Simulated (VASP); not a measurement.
# Sb (P6_3/mmc) in VASP: notebook

Runs on Sb. Level: PBE. Tasks: single point.

All numbers are computed with VASP 6.6.1; they aren't measurements. Logs are shortened: lines on timing, memory, paths and dates and some standing lists are left out, and cuts for length are marked.

## (1) The cell of the first run

Symmetry: P6_3/mmc, No. 194, hexagonal system. The conventional cell has a = 3.352 Å, b = 3.352 Å, c = 5.265 Å, α = 90.00°, β = 90.00°, γ = 120.00°. Within 4.3 Å of Sb (site symmetry -6m2) lie 12 Sb at 3.27 to 3.35 Å.

This isn't the form of Sb at room conditions, which is rhombohedral.

## (2) Single point, PBE

The input, INCAR:

```
ALGO = Normal ; EDIFF = 1E-6
ENCUT = 500 ; GGA = PE
GGA_COMPAT = False ; ISIF = 2
ISMEAR = 0 ; LASPH = True
LCHARG = True ; LELF = True
LREAL = False ; LVHAR = True
LWAVE = False ; NBANDS = 12
NELM = 120 ; PREC = Accurate
SIGMA = 0.15
```

The input, KPOINTS:

```
k-points
0
Gamma
  10 10 6
```

The input, POSCAR:

```
Sb
1.0
    3.3520536228      0.0000000000      0.0000000000
   -1.6760268114      2.9029640003      0.0000000000
    0.0000000000      0.0000000000      5.2646367710
Sb
2
Direct
    0.3333333333      0.6666666667      0.2500000000
    0.6666666667      0.3333333333      0.7500000000
```

Potentials or basis: VASP PAW PBE potentials, release 64 (Sb).

On the command line:

```bash
cat potpaw_PBE.64/Sb/POTCAR > POTCAR
mpirun -np 1 vasp_std > vasp.out
```

OUTCAR:

```text
EDIFF = 1E-6
   ENCUT = 500
   GGA = PE
   ISIF = 2
   ISMEAR = 0
   LASPH = True
   LREAL = False
   NELM = 120
   PREC = Accurate

 ion  position               nearest neighbor table
   1  0.333  0.667  0.250-   2 3.27   2 3.27   2 3.27   2 3.27   2 3.27   2 3.27
   2  0.667  0.333  0.750-   1 3.27   1 3.27   1 3.27   1 3.27   1 3.27   1 3.27

  LATTYP: Found a hexagonal cell.
 ALAT       =     3.3520536228
 C/A-ratio  =     1.5705705706

  Lattice vectors:

 A1 = (   3.3520536228,   0.0000000000,   0.0000000000)
 A2 = (  -1.6760268114,   2.9029640003,   0.0000000000)
 A3 = (   0.0000000000,   0.0000000000,   5.2646367710)

Analysis of symmetry for initial positions (statically):
=====================================================================
 Subroutine PRICEL returns:
 Original cell was already a primitive cell.

 Routine SETGRP: Setting up the symmetry group for a
 hexagonal supercell.

 Subroutine GETGRP returns: Found 24 space group operations
 (whereof 12 operations were pure point group operations)
 out of a pool of 24 trial point group operations.

The static configuration has the point symmetry D_3d.
 The point group associated with its full space group is D_6h.

Analysis of symmetry for dynamics (positions and initial velocities):
=====================================================================
 Subroutine PRICEL returns:
 Original cell was already a primitive cell.

 Routine SETGRP: Setting up the symmetry group for a
 hexagonal supercell.

 Subroutine GETGRP returns: Found 24 space group operations
 (whereof 12 operations were pure point group operations)
 out of a pool of 24 trial point group operations.

The dynamic configuration has the point symmetry D_3d.
 The point group associated with its full space group is D_6h.

 Subroutine INISYM returns: Found 24 space group operations
 (whereof 12 operations are pure point group operations),
 and found     1 'primitive' translations

----------------------------------------------------------------------------------------

                                     Primitive cell

  volume of cell :      51.2296

  direct lattice vectors                    reciprocal lattice vectors
     3.352053623  0.000000000  0.000000000     0.298324583  0.172237754  0.000000000
    -1.676026811  2.902964000  0.000000000     0.000000000  0.344475508  0.000000000
     0.000000000  0.000000000  5.264636771     0.000000000  0.000000000  0.189946628

  length of vectors
     3.352053623  3.352053976  5.264636771     0.344475545  0.344475508  0.189946628

  position of ions in fractional coordinates (direct lattice)
     0.333333333  0.666666667  0.250000000
     0.666666667  0.333333333  0.750000000

  ion indices of the primitive-cell ions
   primitive index   ion index
                 1           1
                 2           2

----------------------------------------------------------------------------------------

 KPOINTS: k-points

Automatic generation of k-mesh.
 Grid dimensions read from file:
 generate k-points for:   10   10    6

 Generating k-lattice:

  Cartesian coordinates                     Fractional coordinates (reciprocal lattice)
     0.029832458  0.017223775  0.000000000     0.100000000 -0.000000000  0.000000000
     0.000000000  0.034447551  0.000000000     0.000000000  0.100000000  0.000000000
     0.000000000  0.000000000  0.031657771     0.000000000  0.000000000  0.166666667

  Length of vectors
     0.034447554  0.034447551  0.031657771

  Shift w.r.t. Gamma in fractional coordinates (k-lattice)
     0.000000000  0.000000000  0.000000000

 Subroutine IBZKPT returns following result:
 ===========================================

 Found     56 irreducible k-points:

 Following reciprocal coordinates:
            Coordinates               Weight
  0.000000  0.000000  0.000000      1.000000
  0.100000  0.000000  0.000000      6.000000
  0.200000  0.000000  0.000000      6.000000
  0.300000  0.000000  0.000000      6.000000
  0.400000 -0.000000  0.000000      6.000000
  0.500000  0.000000  0.000000      3.000000
[... 16 lines left out ...]
  0.300000  0.100000  0.166667     24.000000
  0.400000  0.100000  0.166667     24.000000
 [... further k-points ...]
   k-points           NKPTS =     56   k-points in BZ     NKDIM =     56   number of bands    NBANDS=     12
   number of dos      NEDOS =    301   number of ions     NIONS =      2
   total plane-waves  NPLWV =  23040
   dimension x,y,z NGX =    24 NGY =   24 NGZ =   40
   dimension x,y,z NGXF=    48 NGYF=   48 NGZF=   80
   ions per type =               2
   NGX,Y,Z   is equivalent  to a cutoff of  11.90, 11.90, 12.63 a.u.
   NGXF,Y,Z  is equivalent  to a cutoff of  23.81, 23.81, 25.26 a.u.
 SYSTEM =  unknown system
   PREC   = accura    normal or accurate (medium, high low for compatibility)
   ISTART =      0    job   : 0-new  1-cont  2-samecut
   ICHARG =      2    charge: 1-file 2-atom 10-const
   ISPIN  =      1    spin polarized calculation?
   LNONCOLLINEAR =      F non collinear calculations
   LSORBIT =      F    spin-orbit coupling
   LASPH  =      T    aspherical Exc in radial PAW
   ENCUT  =  500.0 eV  36.75 Ry    6.06 a.u.   6.11  6.11  9.60*2*pi/ulx,y,z
   NELM   =    120;   NELMIN=  2; NELMDL= -5     # of ELM steps
   EDIFF  = 0.1E-05   stopping-criterion for ELM
   LREAL  =      F    real-space projection
   EDIFFG = 0.1E-04   stopping-criterion for IOM
   NSW    =      0    number of steps for IOM
   IBRION =     -1    ionic relax: 0-MD 1-quasi-New 2-CG
   NFREE  =      0    steps in history (QN), initial steepest desc. (CG)
   ISIF   =      2    stress and relaxation
   ISYM   =      2    0-nonsym 1-usesym 2-fastsym
   POTIM  = 0.5000    time-step for ionic-motion
   TEBEG  =    0.0;   TEEND  =   0.0 temperature during run
   PSTRESS=    0.0 pullay stress
   NELECT =      10.0000    total number of electrons
   NUPDOWN=      -1.0000    fix difference up-down
   EMIN   =  10.00;   EMAX   =-10.00  energy-range for DOS
   EFERMI =   0.00;   METHOD = LEGACY
   ISMEAR =     0;   SIGMA  =   0.15  broadening in eV -4-tet -1-fermi 0-gaus
   EFERMI_NEDOS =   21; number of points for ismear=-14 and -15
   IALGO  =     38    algorithm
   IMIX   =      4    mixing-type and parameters
     AMIX     =   0.40;   BMIX     =  1.00
     AMIX_MAG =   1.60;   BMIX_MAG =  1.00
  volume/ion in A,a.u.               =      25.61       172.86
  Fermi-wavevector in a.u.,A,eV,Ry     =   0.949659  1.794596 12.270452  0.901853
  Thomas-Fermi vector in A             =   2.077963
   LORBIT       =      0    0 simple, 1 ext, 2 COOP (PROOUT), +10 PAW based schemes
   GGA     = PE    functional components
   LHFCALC =     F    Hartree Fock is set to
   AEXX    =    0.0000 exact exchange contribution
   IVDW    =     0    specifies the selected vdW correction
   LEPSILON=     F    determine dielectric tensor
   LRPA    =     F    only Hartree local field effects (RPA)
 non-spin polarized calculation
 Gauss-broadening in eV      SIGMA  =   0.15
  energy-cutoff  :      500.00
  volume of cell :       51.23
 maximum number of plane-waves:      1320
   NGX = 13   NGY = 13   NGZ = 19

 number of electron      10.0000000 magnetization

 number of electron       9.9999999 magnetization

 Free energy of the ion-electron system (eV)
  ---------------------------------------------------
  ext. energy  EPLUGINS =         0.00000000
  ---------------------------------------------------
  free energy    TOTEN  =        -7.67625163 eV

  energy without entropy =       -7.66099801  energy(sigma->0) =       -7.66862482

 E-fermi :   9.1115     XC(G=0): -10.4505

 val. band max:        9.0884272272   @ k =   0.3000   0.3000   0.1667
 cond. band min:       9.1181905858   @ k =   0.4000  -0.0000   0.3333
 fundamental gap:      0.0297633586
 Fermi energy:         9.1115353817

 k-point     1 :       0.0000    0.0000    0.0000
  band No.  band energies     occupation
      1      -4.1407      2.00000
      2       0.3016      2.00000
      3       3.1284      2.00000
      4      12.5451      0.00000
      5      12.5451      0.00000
      6      14.4224      0.00000
      7      14.4224      0.00000
      8      15.5723      0.00000
      9      16.6141      0.00000
     10      17.9973      0.00000
     11      19.1625      0.00000
     12      19.1625      0.00000

 k-point     2 :       0.1000    0.0000    0.0000
  band No.  band energies     occupation
      1      -3.9620      2.00000
      2       0.4545      2.00000
      3       3.3154      2.00000
      4      10.9040      0.00000
      5      11.9077      0.00000
      6      13.5556      0.00000
      7      14.6197      0.00000
      8      15.1874      0.00000
      9      16.8910      0.00000
     10      18.0002      0.00000
     11      19.1882      0.00000
     12      19.4262      0.00000

 k-point     3 :       0.2000    0.0000    0.0000
  band No.  band energies     occupation
      1      -3.4289      2.00000
      2       0.8922      2.00000
      3       3.8696      2.00000
      4       8.2907      2.00000
      5      10.8739      0.00000
      6      11.6807      0.00000
      7      13.8714      0.00000
      8      14.3571      0.00000
      9      15.2992      0.00000
     10      18.2122      0.00000
     11      18.9915      0.00000
     12      19.3866      0.00000
[... 286 lines left out ...]
 k-point    23 :       0.3000    0.1000    0.1667
  band No.  band energies     occupation
      1      -1.7299      2.00000
      2       1.2940      2.00000
      3       4.7620      2.00000
      4       6.7730      2.00000
      5       7.5760      2.00000
      6       8.9636      1.83698
      7      11.5301      0.00000
      8      12.1902      0.00000
      9      15.2942      0.00000
     10      16.2241      0.00000
     11      18.6097      0.00000
     12      18.8094      0.00000

 k-point    24 :       0.4000    0.1000    0.1667
  band No.  band energies     occupation
      1      -0.5491      2.00000
      2       1.2588      2.00000
      3       4.1832      2.00000
      4       6.0111      2.00000
      5       7.5139      2.00000
      6       8.6313      1.99999
      7      10.2651      0.00000
      8      11.5711      0.00000
      9      14.9410      0.00000
     10      15.8359      0.00000
     11      18.5577      0.00000
     12      19.5691      0.00000

 [... further k-points ...]

------------------------ aborting loop because EDIFF is reached ----------------------------------------

  FORCE on cell =-STRESS in cart. coord.  units (eV):
  Direction    XX          YY          ZZ          XY          YZ          ZX
  --------------------------------------------------------------------------------------
  -------------------------------------------------------------------------------------
  Total        1.2976702      1.2976706      2.0006231      0.0000000      0.0000000      0.0000000
  in kB       40.5839120     40.5839234     62.5683703      0.0000000      0.0000000      0.0000000
  external PRESSURE =      47.9120686 kB  Pullay stress =       0.0000000 kB

 VOLUME and BASIS-vectors are now :
 -----------------------------------------------------------------------------
  energy-cutoff  :      500.00
  volume of cell :       51.23
      direct lattice vectors                 reciprocal lattice vectors
     3.352053623  0.000000000  0.000000000     0.298324583  0.172237754  0.000000000
    -1.676026811  2.902964000  0.000000000     0.000000000  0.344475508  0.000000000
     0.000000000  0.000000000  5.264636771     0.000000000  0.000000000  0.189946628

 POSITION                                       TOTAL-FORCE (eV/Angst)
 -----------------------------------------------------------------------------------
     -0.00000      1.93531      1.31616         0.000000      0.000000      0.000000
      1.67603      0.96765      3.94848        -0.000000      0.000000      0.000000
 -----------------------------------------------------------------------------------
    total drift:                               -0.000000      0.000000      0.000000

  FREE ENERGIE OF THE ION-ELECTRON SYSTEM (eV)
  ---------------------------------------------------
  free  energy   TOTEN  =        -7.6762516347 eV

  energy  without entropy=       -7.6609980097  energy(sigma->0) =       -7.66862482
```

Wall time 15 s (1 thread of AMD EPYC 7R13 (Zen 3), shared host); peak memory 0.14 GiB.

What came out:

```
Free energy            : -7.6763 eV
Pressure               : 4.8 GPa
Band gap on the k mesh : zero (bands 5 and 6 overlap by 7.37 eV)
```

Caveat: the cell stands under pressure; spin-orbit coupling is left out, which moves the levels of the heavy elements.

[end of part 1 of 2]

The gap in the log of VASP goes by the Fermi energy; the results here count the filled bands.